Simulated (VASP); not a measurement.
# BeH2 (I-43m) in VASP: a series of runs

Runs on BeH2. Level: PBE. Tasks: single point, relaxation of cell and atoms.

Everything below comes from runs of VASP 6.6.1. Logs are shortened: lines on timing, memory, paths and dates and some standing lists are left out, and cuts for length are marked.

### Step 1. The cell of the first run

Symmetry: I-43m, No. 217, cubic system. The conventional cell has a = 7.160 Å, b = 7.160 Å, c = 7.160 Å, α = 90.00°, β = 90.00°, γ = 90.00°. Be (site symmetry -4) has 4 H at 1.43 Å within 1.9 Å. H (site symmetry m) has 2 Be at 1.43 Å within 1.9 Å.

### Step 2. Single point, PBE

File INCAR:

```
ALGO = Normal
EDIFF = 1E-6
ENCUT = 520
GGA = PE
ISIF = 2
ISMEAR = 0
LASPH = T
LCHARG = F
LREAL = Auto
LWAVE = F
NBANDS = 27
NELM = 100
PREC = Accurate
SIGMA = 0.1
```

File KPOINTS:

```
k-points
0
Gamma
  4 4 4
```

File POSCAR:

```
BeH2
1.0
   -3.5799452587      3.5799452587      3.5799452587
    3.5799452587     -3.5799452587      3.5799452587
    3.5799452587      3.5799452587     -3.5799452587
Be H
6 12
Direct
    0.2500000000      0.7500000000      0.5000000000
    0.5000000000      0.7500000000      0.2500000000
    0.2500000000      0.5000000000      0.7500000000
    0.7500000000      0.2500000000      0.5000000000
    0.5000000000      0.2500000000      0.7500000000
    0.7500000000      0.5000000000      0.2500000000
    0.2664672426      0.7103106060      0.2664672426
    0.2896893940      0.5561566366      0.5561566366
    0.4438433634      0.0000000000      0.7335327574
    0.0000000000      0.7335327574      0.4438433634
    0.4438433634      0.7335327574      0.0000000000
    0.7335327574      0.0000000000      0.4438433634
    0.5561566366      0.5561566366      0.2896893940
    0.0000000000      0.4438433634      0.7335327574
    0.2664672426      0.2664672426      0.7103106060
    0.5561566366      0.2896893940      0.5561566366
    0.7103106060      0.2664672426      0.2664672426
    0.7335327574      0.4438433634      0.0000000000
```

Potentials or basis: VASP PAW PBE potentials, release 64 (Be, H).

Started as:

```sh
> cat potpaw_PBE.64/Be/POTCAR potpaw_PBE.64/H/POTCAR > POTCAR
> mpirun -np 1 vasp_std > vasp.out
```

OUTCAR:

```text
EDIFF = 1E-6
   ENCUT = 520
   GGA = PE
   ISIF = 2
   ISMEAR = 0
   LASPH = T
   LREAL = Auto
   NELM = 100
   PREC = Accurate

 ion  position               nearest neighbor table
   1  0.250  0.750  0.500-   8 1.43   9 1.43   7 1.43  10 1.43
   2  0.500  0.750  0.250-   7 1.43  12 1.43  13 1.43  11 1.43
   3  0.250  0.500  0.750-   8 1.43  11 1.43  15 1.43  14 1.43
   4  0.750  0.250  0.500-  14 1.43  16 1.43  12 1.43  17 1.43
   5  0.500  0.250  0.750-  15 1.43  16 1.43  18 1.43   9 1.43
   6  0.750  0.500  0.250-  10 1.43  13 1.43  17 1.43  18 1.43
   7  0.266  0.710  0.266-   2 1.43   1 1.43
   8  0.290  0.556  0.556-   1 1.43   3 1.43
   9  0.444  0.000  0.734-   1 1.43   5 1.43
  10  0.000  0.734  0.444-   6 1.43   1 1.43
  11  0.444  0.734  0.000-   3 1.43   2 1.43
  12  0.734  0.000  0.444-   2 1.43   4 1.43
  13  0.556  0.556  0.290-   2 1.43   6 1.43
  14  0.000  0.444  0.734-   4 1.43   3 1.43
  15  0.266  0.266  0.710-   3 1.43   5 1.43
  16  0.556  0.290  0.556-   4 1.43   5 1.43
  17  0.710  0.266  0.266-   6 1.43   4 1.43
  18  0.734  0.444  0.000-   5 1.43   6 1.43

  LATTYP: Found a body centered cubic cell.
 ALAT       =     7.1598905174

  Lattice vectors:

 A1 = (  -3.5799452587,   3.5799452587,   3.5799452587)
 A2 = (   3.5799452587,  -3.5799452587,   3.5799452587)
 A3 = (   3.5799452587,   3.5799452587,  -3.5799452587)

Analysis of symmetry for initial positions (statically):
=====================================================================
 Subroutine PRICEL returns:
 Original cell was already a primitive cell.

 Routine SETGRP: Setting up the symmetry group for a
 body centered cubic supercell.

 Subroutine GETGRP returns: Found 24 space group operations
 (whereof 24 operations were pure point group operations)
 out of a pool of 48 trial point group operations.

The static configuration has the point symmetry T_d .

Analysis of symmetry for dynamics (positions and initial velocities):
=====================================================================
 Subroutine PRICEL returns:
 Original cell was already a primitive cell.

 Routine SETGRP: Setting up the symmetry group for a
 body centered cubic supercell.

 Subroutine GETGRP returns: Found 24 space group operations
 (whereof 24 operations were pure point group operations)
 out of a pool of 48 trial point group operations.

[... 118 lines left out ...]
   NSW    =      0    number of steps for IOM
   IBRION =     -1    ionic relax: 0-MD 1-quasi-New 2-CG
   NFREE  =      0    steps in history (QN), initial steepest desc. (CG)
   ISIF   =      2    stress and relaxation
   ISYM   =      2    0-nonsym 1-usesym 2-fastsym
   POTIM  = 0.5000    time-step for ionic-motion
   TEBEG  =    0.0;   TEEND  =   0.0 temperature during run
   PSTRESS=    0.0 pullay stress
   NELECT =      24.0000    total number of electrons
   NUPDOWN=      -1.0000    fix difference up-down
   EMIN   =  10.00;   EMAX   =-10.00  energy-range for DOS
   EFERMI =   0.00;   METHOD = LEGACY
   ISMEAR =     0;   SIGMA  =   0.10  broadening in eV -4-tet -1-fermi 0-gaus
   EFERMI_NEDOS =   21; number of points for ismear=-14 and -15
   IALGO  =     38    algorithm
   IMIX   =      4    mixing-type and parameters
     AMIX     =   0.40;   BMIX     =  1.00
     AMIX_MAG =   1.60;   BMIX_MAG =  1.00
  volume/ion in A,a.u.               =      10.20        68.80
  Fermi-wavevector in a.u.,A,eV,Ry     =   0.830964  1.570294  9.394838  0.690501
  Thomas-Fermi vector in A             =   1.943771
   LORBIT       =      0    0 simple, 1 ext, 2 COOP (PROOUT), +10 PAW based schemes
   GGA     = PE    functional components
   LHFCALC =     F    Hartree Fock is set to
   AEXX    =    0.0000 exact exchange contribution
   IVDW    =     0    specifies the selected vdW correction
   LEPSILON=     F    determine dielectric tensor
   LRPA    =     F    only Hartree local field effects (RPA)
 non-spin polarized calculation
 Gauss-broadening in eV      SIGMA  =   0.10
  energy-cutoff  :      520.00
  volume of cell :      183.52
 maximum number of plane-waves:      4981
 NGX is ok and might be reduce to    48
   NGX = 23   NGY = 23   NGZ = 23

 number of electron      24.0000003 magnetization

 Free energy of the ion-electron system (eV)
  ---------------------------------------------------
  ext. energy  EPLUGINS =         0.00000000
  ---------------------------------------------------
  free energy    TOTEN  =       -63.96325399 eV

  energy without entropy =      -63.96325399  energy(sigma->0) =      -63.96325399

 E-fermi :  -2.7356     XC(G=0):  -6.7754

 val. band max:       -3.2059921150   @ k =   0.5000   0.5000   0.5000
 cond. band min:       2.1506831354   @ k =  -0.2500   0.2500   0.2500
 fundamental gap:      5.3566752504
 Fermi energy:        -2.7356275268

 k-point     1 :       0.0000    0.0000    0.0000
  band No.  band energies     occupation
      1      -9.3964      2.00000
      2      -6.3606      2.00000
      3      -6.3606      2.00000
      4      -6.3606      2.00000
      5      -5.9330      2.00000
      6      -5.9330      2.00000
[... 205 lines left out ...]
     23       6.5353      0.00000
     24       6.9849      0.00000
 [bands above 24 left out]

------------------------ aborting loop because EDIFF is reached ----------------------------------------

  FORCE on cell =-STRESS in cart. coord.  units (eV):
  Direction    XX          YY          ZZ          XY          YZ          ZX
  --------------------------------------------------------------------------------------
  -------------------------------------------------------------------------------------
  Total       -0.0381772     -0.0381772     -0.0381772      0.0000000      0.0000000     -0.0000000
  in kB       -0.3332923     -0.3332923     -0.3332923      0.0000000      0.0000000     -0.0000000
  external PRESSURE =      -0.3332923 kB  Pullay stress =       0.0000000 kB

 VOLUME and BASIS-vectors are now :
 -----------------------------------------------------------------------------
  energy-cutoff  :      520.00
  volume of cell :      183.52
      direct lattice vectors                 reciprocal lattice vectors
    -3.579945259  3.579945259  3.579945259     0.000000000  0.139666940  0.139666940
     3.579945259 -3.579945259  3.579945259     0.139666940  0.000000000  0.139666940
     3.579945259  3.579945259 -3.579945259     0.139666940  0.139666940  0.000000000

 POSITION                                       TOTAL-FORCE (eV/Angst)
 -----------------------------------------------------------------------------------
      3.57995      0.00000      1.78997        -0.000000      0.000000     -0.000000
      1.78997      0.00000      3.57995        -0.000000      0.000000     -0.000000
      3.57995      1.78997      0.00000        -0.000000      0.000000     -0.000000
      0.00000      3.57995      1.78997        -0.000000      0.000000     -0.000000
      1.78997      3.57995      0.00000        -0.000000      0.000000     -0.000000
      0.00000      1.78997      3.57995        -0.000000      0.000000     -0.000000
[... 10 lines left out ...]
     -0.63500      2.54287      2.54287        -0.013991     -0.004147     -0.004147
     -1.03707      1.03707      4.21494        -0.004147      0.004147      0.013991
 -----------------------------------------------------------------------------------
    total drift:                                0.000001      0.000001      0.000001

  FREE ENERGIE OF THE ION-ELECTRON SYSTEM (eV)
  ---------------------------------------------------
  free  energy   TOTEN  =       -63.9632539893 eV

  energy  without entropy=      -63.9632539893  energy(sigma->0) =      -63.96325399
```

stdout:

```text
POSCAR found type information on POSCAR BeH
 POSCAR found :  2 types and      18 ions
 scaLAPACK will be used
 LDA part: xc-table for (Slater+PW92), standard interpolation
 POSCAR, INCAR and KPOINTS ok, starting setup
 FFT: planning ... GRIDC
 FFT: planning ... GRID_SOFT
 FFT: planning ... GRID
 WAVECAR not read
 entering main loop
```

Wall time 2 min (1 thread of Intel Xeon Platinum 8259CL at 2.50GHz (Skylake/Cascade Lake), shared host); peak memory 0.32 GiB.

Results:

```yaml
Free_energy: -63.9633 eV
Pressure: 0.0 GPa
Largest_force: 0.015 eV/Å
Band_gap_on_the_k_mesh: 5.36 eV, indirect (least direct gap 5.67 eV)
```

Forces on the atoms (eV/Å):
```
Be   0.000  0.000  0.000
Be   0.000  0.000  0.000
Be   0.000  0.000  0.000
Be   0.000  0.000  0.000
Be   0.000  0.000  0.000
Be   0.000  0.000  0.000
H   -0.004 -0.014 -0.004
H   -0.014  0.004  0.004
H    0.004  0.014 -0.004
H    0.014 -0.004  0.004
H    0.004 -0.004  0.014
H   -0.004  0.014  0.004
H    0.004  0.004 -0.014
H    0.014  0.004 -0.004
H   -0.004 -0.004 -0.014
H    0.004 -0.014  0.004
H   -0.014 -0.004 -0.004
H   -0.004  0.004  0.014
```

Levels at points of the mesh, in eV from the valence-band top:
```csv
k point,band 10,band 11,band 12,band 13,band 14,band 15
"(0.00, 0.00, 0.00)",-0.88,-0.88,-0.88,6.25,6.25,6.25
"(0.50, 0.00, 0.00)",-0.95,-0.63,-0.39,6.03,6.13,6.56
"(0.50, 0.50, 0.50)",0.00,0.00,0.00,5.72,5.72,5.72
```

A k mesh can miss the band edges. PBE gaps usually lie below the measured ones, often by a third to a half.

### Step 3. Relaxation of cell and atoms, PBE

File INCAR:

```
SYSTEM = BeH2
ALGO     = Normal         ! electronic algorithm
EDIFF    = 1E-6           ! SCF threshold, eV
EDIFFG   = -0.01          ! ionic threshold
ENCUT    = 600            ! plane-wave cutoff, eV
GGA      = PE             ! functional
IBRION   = 2              ! ionic algorithm
ISIF     = 3              ! what is computed and relaxed
ISMEAR   = 0              ! smearing method
LASPH    = .TRUE.         ! aspherical terms in the spheres
LCHARG   = .FALSE.        ! write CHGCAR
LREAL    = Auto         
LWAVE    = .FALSE.        ! write WAVECAR
NELM     = 80             ! most SCF steps
NSW      = 100            ! ionic steps
PREC     = Accurate       ! precision mode
SIGMA    = 0.02           ! smearing width, eV
```

File KPOINTS:

```
k-points
0
G
  6 6 6
  0 0 0
```

POSCAR is that of step 2.

Potentials or basis: VASP PAW PBE potentials, release 64 (Be, H).

Started as:

```sh
> cat potpaw_PBE.64/Be/POTCAR potpaw_PBE.64/H/POTCAR > POTCAR
> mpirun -np 1 vasp_std > vasp.out
```

Run time: 3 min. Hardware: 1 thread of Intel Xeon Platinum 8488C (Sapphire Rapids), shared host; peak memory 0.36 GiB.

The run converged. Its results:

```
Free energy                            : -63.9695 eV
Relaxed volume                         : 10.21 Å³/atom
Relaxed cell                           : a = 6.203 Å, b = 6.203 Å, c = 6.203 Å, α = 109.47°, β = 109.47°, γ = 109.47°
Space group after relaxing (to 0.05 Å) : I-43m (No. 217)
Energy gained by relaxing              : 0.0 meV/atom
Ionic steps                            : 3
Pressure after relaxing                : -0.1 GPa
Band gap on the k mesh                 : 5.29 eV, indirect (least direct gap 5.46 eV)
```

The path:
| step | energy change (eV) | largest force (eV/Å) | pressure (GPa) | volume (Å³) |
| --- | --- | --- | --- | --- |
| 1 | 0.0000 | 0.0148 | 0.05 | 183.52 |
| 2 | -0.0001 | 0.0101 | 0.03 | 183.61 |
| 3 | -0.0002 | 0.0017 | -0.06 | 183.76 |

Final structure:
```
Be H
1.0
    -3.58152    3.58152    3.58152
     3.58152   -3.58152    3.58152
     3.58152    3.58152   -3.58152
Be H
6 12
Cartesian
  3.5815 0.0000 1.7908
  1.7908 0.0000 3.5815
  3.5815 1.7908 0.0000
  0.0000 3.5815 1.7908
  1.7908 3.5815 0.0000
  0.0000 1.7908 3.5815
  2.5434 -0.6372 2.5434
  2.9443 1.0381 1.0381
  1.0381 4.2187 -1.0381
  4.2187 -1.0381 1.0381
  1.0381 -1.0381 4.2187
  -1.0381 4.2187 1.0381
  1.0381 1.0381 2.9443
  4.2187 1.0381 -1.0381
  2.5434 2.5434 -0.6372
  1.0381 2.9443 1.0381
  -0.6372 2.5434 2.5434
  -1.0381 1.0381 4.2187
```

Levels at points of the mesh, in eV from the valence-band top:
```
           k point  band 9  band 10  band 11  band 12  band 13  band 14  band 15  band 16
(0.00, 0.00, 0.00)   -1.68    -0.88    -0.88    -0.88     6.24     6.24     6.24     7.64
(0.50, 0.00, 0.00)   -1.05    -0.95    -0.63    -0.39     6.02     6.11     6.54     6.94
(0.50, 0.50, 0.50)   -1.22     0.00     0.00     0.00     5.71     5.71     5.71     5.88
```

A k mesh can miss the band edges. A hybrid or GW would open this gap; PBE tends to underestimate it.
